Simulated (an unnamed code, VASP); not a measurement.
**F in VASP and in the unnamed code**

```
F
1.0
     3.01000   -1.78866    0.18368
     3.01000    1.78866    0.18368
    -1.19507    0.00000    6.68170
F
4
Direct
  0.92110 0.58585 0.09400
  0.41415 0.07890 0.40600
  0.07890 0.41415 0.90600
  0.58585 0.92110 0.59400
```

Alike in both runs: task relaxation of cell and atoms; functional PBEsol; k mesh 8 × 8 × 4; occupations gaussian, width 0.02 eV; no spin polarisation.

|  | VASP | unnamed code |
| --- | --- | --- |
| version | VASP 6.6.1 | unnamed code |
| potentials or method | VASP PAW PBE potentials, release 64 (F), cutoff 600 eV | scalar-relativistic, plane waves, PAW |
| valence electrons in the cell | 28 | 28 |

```csv
,VASP,unnamed code,unnamed code less VASP
"gap on the k mesh at the Fermi level, each at its own relaxed structure (eV)",2.78,3.17,+0.383
relaxed volume (Å³/atom),14.92,18.18,+3.259
relaxed cell length with the largest relative difference (Å),3.233,3.506,+0.2733
```

VASP's potentials were made for PBE, not for PBEsol. One of these differences is far larger than is usual between the two programs; its cause wasn't traced.

Noted on VASP's run: the volume moved by over 15 %.

Run times:

|  | VASP | unnamed code |
| --- | --- | --- |
| wall time | not given | 8.4 s |
| run on | 1 core | 1 thread |
| processor | virtual AMD Turin | Arm Neoverse V2 |
| launch command | `mpirun -np 1 vasp_std > vasp.out` | `dft run input.yaml --threads 1 --pin off --max-ram 2560MiB --backend cpu --events-out ev --progress --plain --runs-dir out` |

Each time is that of a single run on a host shared with other jobs, which can slow it. The unnamed code's time covers its whole relaxation, of 2 steps. The unnamed code was a development build.
